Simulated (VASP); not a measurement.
# WSeS in VASP: single point with PBEsol+D3(BJ)

Aim: the single point of WSeS with PBEsol+D3(BJ).

Everything below comes from runs of VASP 6.6.1. Logs are shortened: lines on timing, memory, paths and dates and some standing lists are left out, and cuts for length are marked.

## Step 1: The cell of the first run

The cell holds a slab with vacuum, 3 atoms: a = 3.206 Å, b = 3.206 Å, c = 25.980 Å, α = 90.00°, β = 90.00°, γ = 120.00°.

## Step 2: Single point, PBEsol+D3(BJ)

INCAR

```
SYSTEM = WSeS
PREC = Accurate ; ENCUT = 400
EDIFF = 1E-6 ; ISMEAR = 0
SIGMA = 0.04 ; LREAL = .FALSE.
LASPH = .TRUE. ; NELM = 120
ALGO = Normal ; ISIF = 2
LWAVE = .FALSE. ; LCHARG = .FALSE.
LDIPOL = .TRUE. ; IDIPOL = 3
DIPOL = 0.5 0.5 0.360 ; GGA = PS
IVDW = 12 ; NBANDS = 20
GGA_COMPAT = .FALSE. ; NELMDL = -8
```

KPOINTS

```
regular mesh
0
G
  12 12 1
  0 0 0
```

POSCAR

```
WSeS
1.0
    3.2058396756      0.0000000000      0.0000000000
   -1.6029198378      2.7763385995      0.0000000000
    0.0000000000      0.0000000000     25.9800000000
S W Se
1 1 1
Direct
    0.6666666667      0.3333333333      0.2987343303
    0.3333333333      0.6666666667      0.3576477801
    0.6666666667      0.3333333333      0.4230870187
```

Potentials or basis: VASP PAW PBE potentials, release 64 (S, W_sv, Se).

The run is started by

```
$ cat potpaw_PBE.64/S/POTCAR potpaw_PBE.64/W_sv/POTCAR potpaw_PBE.64/Se/POTCAR > POTCAR
$ mpirun -np 1 vasp_std > vasp.out
```

OUTCAR:

```text
SYSTEM = WSeS
   PREC = Accurate
   ENCUT = 400
   EDIFF = 1E-6
   ISMEAR = 0
   LREAL = .FALSE.
   LASPH = .TRUE.
   NELM = 120
   ISIF = 2
   GGA = PS
   IVDW = 12
   NELMDL = -8
 IVDW          = 12

 ion  position               nearest neighbor table
   1  0.667  0.333  0.299-   2 2.40   2 2.40   2 2.40
   2  0.333  0.667  0.358-   1 2.40   1 2.40   1 2.40   3 2.51   3 2.51   3 2.51
   3  0.667  0.333  0.423-   2 2.51   2 2.51   2 2.51

  LATTYP: Found a hexagonal cell.
 ALAT       =     3.2058396756
 C/A-ratio  =     8.1039610925

  Lattice vectors:

 A1 = (   3.2058396756,   0.0000000000,   0.0000000000)
 A2 = (  -1.6029198378,   2.7763385995,   0.0000000000)
 A3 = (   0.0000000000,   0.0000000000,  25.9800000000)

Analysis of symmetry for initial positions (statically):
=====================================================================
 Subroutine PRICEL returns:
 Original cell was already a primitive cell.

 Routine SETGRP: Setting up the symmetry group for a
 hexagonal supercell.

 Subroutine GETGRP returns: Found  6 space group operations
 (whereof  6 operations were pure point group operations)
 out of a pool of 24 trial point group operations.

The static configuration has the point symmetry C_3v.

Analysis of symmetry for dynamics (positions and initial velocities):
=====================================================================
 Subroutine PRICEL returns:
 Original cell was already a primitive cell.

 Routine SETGRP: Setting up the symmetry group for a
 hexagonal supercell.

 Subroutine GETGRP returns: Found  6 space group operations
 (whereof  6 operations were pure point group operations)
 out of a pool of 24 trial point group operations.

The dynamic configuration has the point symmetry C_3v.

 Subroutine INISYM returns: Found  6 space group operations
 (whereof  6 operations are pure point group operations),
 and found     1 'primitive' translations

----------------------------------------------------------------------------------------

                                     Primitive cell

  volume of cell :     231.2349

  direct lattice vectors                    reciprocal lattice vectors
     3.205839676  0.000000000  0.000000000     0.311930758  0.180093307  0.000000000
    -1.602919838  2.776338599  0.000000000     0.000000000  0.360186614  0.000000000
     0.000000000  0.000000000 25.980000000     0.000000000  0.000000000  0.038491147

  length of vectors
     3.205839676  3.205839676 25.980000000     0.360186614  0.360186614  0.038491147

  position of ions in fractional coordinates (direct lattice)
     0.666666667  0.333333333  0.298734330
     0.333333333  0.666666667  0.357647780
     0.666666667  0.333333333  0.423087019

  ion indices of the primitive-cell ions
   primitive index   ion index
                 1           1
                 2           2
                 3           3

----------------------------------------------------------------------------------------

 KPOINTS: regular mesh

Automatic generation of k-mesh.
 Grid dimensions read from file:
 generate k-points for:   12   12    1

 Generating k-lattice:

  Cartesian coordinates                     Fractional coordinates (reciprocal lattice)
     0.025994230  0.015007776  0.000000000     0.083333333  0.000000000  0.000000000
     0.000000000  0.030015551  0.000000000     0.000000000  0.083333333  0.000000000
     0.000000000  0.000000000  0.038491147     0.000000000  0.000000000  1.000000000

  Length of vectors
     0.030015551  0.030015551  0.038491147

  Shift w.r.t. Gamma in fractional coordinates (k-lattice)
     0.000000000  0.000000000  0.000000000

 Subroutine IBZKPT returns following result:
 ===========================================

 Found     19 irreducible k-points:

 Following reciprocal coordinates:
            Coordinates               Weight
  0.000000  0.000000  0.000000      1.000000
  0.083333 -0.000000  0.000000      6.000000
  0.166667  0.000000  0.000000      6.000000
  0.250000  0.000000  0.000000      6.000000
  0.333333  0.000000  0.000000      6.000000
  0.416667  0.000000  0.000000      6.000000
[... 11 lines left out ...]
  0.333333  0.250000  0.000000     12.000000
  0.333333  0.333333  0.000000      2.000000
   k-points           NKPTS =     19   k-points in BZ     NKDIM =     19   number of bands    NBANDS=     20
   number of dos      NEDOS =    301   number of ions     NIONS =      3
   total plane-waves  NPLWV = 103680
   dimension x,y,z NGX =    24 NGY =   24 NGZ =  180
   dimension x,y,z NGXF=    48 NGYF=   48 NGZF=  360
   ions per type =               1   1   1
   NGX,Y,Z   is equivalent  to a cutoff of  12.45, 12.45, 11.52 a.u.
   NGXF,Y,Z  is equivalent  to a cutoff of  24.89, 24.89, 23.04 a.u.
 SYSTEM =  WSeS
   PREC   = accura    normal or accurate (medium, high low for compatibility)
   ISTART =      0    job   : 0-new  1-cont  2-samecut
   ICHARG =      2    charge: 1-file 2-atom 10-const
   ISPIN  =      1    spin polarized calculation?
   LNONCOLLINEAR =      F non collinear calculations
   LSORBIT =      F    spin-orbit coupling
   LASPH  =      T    aspherical Exc in radial PAW
   ENCUT  =  400.0 eV  29.40 Ry    5.42 a.u.   5.23  5.23 42.37*2*pi/ulx,y,z
   NELM   =    120;   NELMIN=  2; NELMDL= -8     # of ELM steps
   EDIFF  = 0.1E-05   stopping-criterion for ELM
   LREAL  =      F    real-space projection
   EDIFFG = 0.1E-04   stopping-criterion for IOM
   NSW    =      0    number of steps for IOM
   IBRION =     -1    ionic relax: 0-MD 1-quasi-New 2-CG
   NFREE  =      0    steps in history (QN), initial steepest desc. (CG)
   ISIF   =      2    stress and relaxation
   ISYM   =      2    0-nonsym 1-usesym 2-fastsym
   POTIM  = 0.5000    time-step for ionic-motion
   TEBEG  =    0.0;   TEEND  =   0.0 temperature during run
   PSTRESS=    0.0 pullay stress
   NELECT =      26.0000    total number of electrons
   NUPDOWN=      -1.0000    fix difference up-down
   EMIN   =  10.00;   EMAX   =-10.00  energy-range for DOS
   EFERMI =   0.00;   METHOD = LEGACY
   ISMEAR =     0;   SIGMA  =   0.04  broadening in eV -4-tet -1-fermi 0-gaus
   EFERMI_NEDOS =   21; number of points for ismear=-14 and -15
   IALGO  =     38    algorithm
   IMIX   =      4    mixing-type and parameters
     AMIX     =   0.40;   BMIX     =  1.00
     AMIX_MAG =   1.60;   BMIX_MAG =  1.00
  volume/ion in A,a.u.               =      77.08       520.15
  Fermi-wavevector in a.u.,A,eV,Ry     =   0.790160  1.493185  8.494827  0.624352
  Thomas-Fermi vector in A             =   1.895446
   LORBIT       =      0    0 simple, 1 ext, 2 COOP (PROOUT), +10 PAW based schemes
   GGA     = PS    functional components
   LHFCALC =     F    Hartree Fock is set to
   AEXX    =    0.0000 exact exchange contribution
   IVDW    =    12    specifies the selected vdW correction
   LEPSILON=     F    determine dielectric tensor
   LRPA    =     F    only Hartree local field effects (RPA)
 non-spin polarized calculation
 Gauss-broadening in eV      SIGMA  =   0.04
  energy-cutoff  :      400.00
  volume of cell :      231.23
 maximum number of plane-waves:      4240
 NGX is ok and might be reduce to    24
   NGX = 11   NGY = 11   NGZ = 85

 dipolmoment           0.000000      0.000000      0.000015 electrons x Angstroem

 number of electron      26.0000004 magnetization

 dipolmoment           0.000000      0.000000     -0.033189 electrons x Angstroem

 Free energy of the ion-electron system (eV)
  ---------------------------------------------------
  ext. energy  EPLUGINS =         0.00000000
  ---------------------------------------------------
  free energy    TOTEN  =       -24.21179544 eV

  energy without entropy =      -24.21179544  energy(sigma->0) =      -24.21179544

 E-fermi :  -2.2646     XC(G=0):  -3.0701

 val. band max:       -2.5775226903   @ k =   0.3333   0.3333   0.0000
 cond. band min:      -0.7531586106   @ k =   0.3333   0.3333   0.0000
 fundamental gap:      1.8243640796
 Fermi energy:        -2.2646477240

 k-point     1 :       0.0000    0.0000    0.0000
  band No.  band energies     occupation
      1     -76.4626      2.00000
      2     -40.7393      2.00000
      3     -40.5643      2.00000
      4     -40.5643      2.00000
      5     -17.5194      2.00000
      6     -15.9276      2.00000
[... 12 lines left out ...]
     19       2.6794      0.00000
     20       2.8812      0.00000

 k-point     2 :       0.0833   -0.0000    0.0000
  band No.  band energies     occupation
      1     -76.4615      2.00000
      2     -40.7353      2.00000
      3     -40.5857      2.00000
      4     -40.5693      2.00000
      5     -17.4047      2.00000
      6     -15.8765      2.00000
[... 12 lines left out ...]
     19       2.9494      0.00000
     20       3.0191      0.00000

 k-point     3 :       0.1667    0.0000    0.0000
  band No.  band energies     occupation
      1     -76.4587      2.00000
      2     -40.7245      2.00000
      3     -40.6436      2.00000
      4     -40.5828      2.00000
      5     -17.0763      2.00000
      6     -15.7312      2.00000
[... 12 lines left out ...]
     19       3.4144      0.00000
     20       3.4242      0.00000

 k-point     4 :       0.2500    0.0000    0.0000
  band No.  band energies     occupation
      1     -76.4549      2.00000
      2     -40.7219      2.00000
      3     -40.7096      2.00000
      4     -40.6012      2.00000
      5     -16.5827      2.00000
      6     -15.5169      2.00000
[... 12 lines left out ...]
     19       3.9779      0.00000
     20       4.0829      0.00000

 k-point     5 :       0.3333    0.0000    0.0000
  band No.  band energies     occupation
      1     -76.4511      2.00000
      2     -40.7990      2.00000
      3     -40.6947      2.00000
      4     -40.6196      2.00000
      5     -16.0143      2.00000
      6     -15.2791      2.00000
[... 12 lines left out ...]
     19       4.2971      0.00000
     20       4.6919      0.00000

 k-point     6 :       0.4167    0.0000    0.0000
  band No.  band energies     occupation
      1     -76.4483      2.00000
      2     -40.8548      2.00000
      3     -40.6838      2.00000
      4     -40.6330      2.00000
      5     -15.5253      2.00000
      6     -15.0841      2.00000
[... 12 lines left out ...]
     19       4.6145      0.00000
     20       4.8845      0.00000

 k-point     7 :       0.5000    0.0000    0.0000
  band No.  band energies     occupation
      1     -76.4473      2.00000
      2     -40.8751      2.00000
      3     -40.6798      2.00000
      4     -40.6378      2.00000
      5     -15.3248      2.00000
      6     -15.0055      2.00000
[... 12 lines left out ...]
     19       4.8435      0.00000
     20       5.0466      0.00000
[... 162 lines left out ...]
 k-point    15 :       0.3333    0.1667    0.0000
  band No.  band energies     occupation
      1     -76.4473      2.00000
      2     -40.8363      2.00000
      3     -40.6798      2.00000
      4     -40.6780      2.00000
      5     -15.3551      2.00000
      6     -14.9935      2.00000
[... 12 lines left out ...]
     19       5.2765      0.00000
     20       5.8324      0.00000

 k-point    16 :       0.4167    0.1667    0.0000
  band No.  band energies     occupation
      1     -76.4464      2.00000
      2     -40.8498      2.00000
      3     -40.6865      2.00000
      4     -40.6764      2.00000
      5     -15.1798      2.00000
      6     -14.9184      2.00000
[... 12 lines left out ...]
     19       5.7683      0.00000
     20       6.2897      0.00000

 k-point    17 :       0.2500    0.2500    0.0000
  band No.  band energies     occupation
      1     -76.4473      2.00000
      2     -40.8180      2.00000
      3     -40.6968      2.00000
      4     -40.6798      2.00000
      5     -15.3650      2.00000
      6     -14.9895      2.00000
[... 12 lines left out ...]
     19       5.2707      0.00000
     20       5.6150      0.00000

 k-point    18 :       0.3333    0.2500    0.0000
  band No.  band energies     occupation
      1     -76.4459      2.00000
      2     -40.8217      2.00000
      3     -40.7280      2.00000
      4     -40.6744      2.00000
      5     -15.0960      2.00000
      6     -14.8653      2.00000
[... 12 lines left out ...]
     19       4.9682      0.00000
     20       6.3119      0.00000

 k-point    19 :       0.3333    0.3333    0.0000
  band No.  band energies     occupation
      1     -76.4454      2.00000
      2     -40.7973      2.00000
      3     -40.7655      2.00000
      4     -40.6724      2.00000
      5     -15.0006      2.00000
      6     -14.8127      2.00000
[... 12 lines left out ...]
     19       4.3261      0.00000
     20       6.6026      0.00000

------------------------ aborting loop because EDIFF is reached ----------------------------------------

 vacuum level on the upper side and lower side of the slab       (xc-potential included)        -0.338         0.321

 Edisp (eV)   -0.80584

 E8    (eV) :    -0.5533

  FORCE on cell =-STRESS in cart. coord.  units (eV):
  Direction    XX          YY          ZZ          XY          YZ          ZX
  --------------------------------------------------------------------------------------
  -------------------------------------------------------------------------------------
  Total      -0.59278    -0.59278     0.23765     0.00000    -0.00000     0.00000
  in kB      -4.10722    -4.10722     1.64663     0.00000    -0.00000     0.00000
  external pressure =       -2.19 kB  Pullay stress =        0.00 kB

 VOLUME and BASIS-vectors are now :
 -----------------------------------------------------------------------------
  energy-cutoff  :      400.00
  volume of cell :      231.23
      direct lattice vectors                 reciprocal lattice vectors
     3.205839676  0.000000000  0.000000000     0.311930758  0.180093307  0.000000000
    -1.602919838  2.776338599  0.000000000     0.000000000  0.360186614  0.000000000
     0.000000000  0.000000000 25.980000000     0.000000000  0.000000000  0.038491147

 POSITION                                       TOTAL-FORCE (eV/Angst)
 -----------------------------------------------------------------------------------
      1.60292      0.92545      7.76112        -0.000000      0.000000     -0.038576
     -0.00000      1.85089      9.29169         0.000000     -0.000000     -0.083342
      1.60292      0.92545     10.99180        -0.000000     -0.000000      0.121918
 -----------------------------------------------------------------------------------
    total drift:                                0.000000      0.000000      0.000658

  FREE ENERGIE OF THE ION-ELECTRON SYSTEM (eV)
  ---------------------------------------------------
  free  energy   TOTEN  =       -25.0176392630 eV

  energy  without entropy=      -25.0176392630  energy(sigma->0) =      -25.01763926

 vacuum level on the upper side and lower side of the slab         2.524         3.202
```

Run time: 3.1 min. Hardware: 1 thread of Intel Xeon (Emerald Rapids), shared host; peak memory 0.34 GiB.

What came out:

| Quantity | Value |
| --- | --- |
| Free energy | -25.0176 eV |
| Largest force | 0.122 eV/Å |
| Band gap on the k mesh | 1.82 eV |
| Dispersion energy per atom | -0.269 eV |

Forces in eV/Å, atoms in the order of the input:
```
S    0.000  0.000 -0.039
W    0.000  0.000 -0.083
Se   0.000  0.000  0.122
```

Levels at points of the mesh, in eV from the valence-band top:
| k point | band 11 | band 12 | band 13 | band 14 | band 15 | band 16 |
| --- | --- | --- | --- | --- | --- | --- |
| (0.00, 0.00, 0.00) | -1.24 | -1.24 | -0.13 | 3.04 | 3.04 | 3.34 |
| (0.50, 0.00, 0.00) | -2.16 | -0.94 | -0.94 | 2.80 | 3.10 | 3.93 |

Caveat: the PAW data sets were made with another functional, which shifts forces and pressure a little; spin-orbit coupling is left out, which moves the levels of the heavy elements.
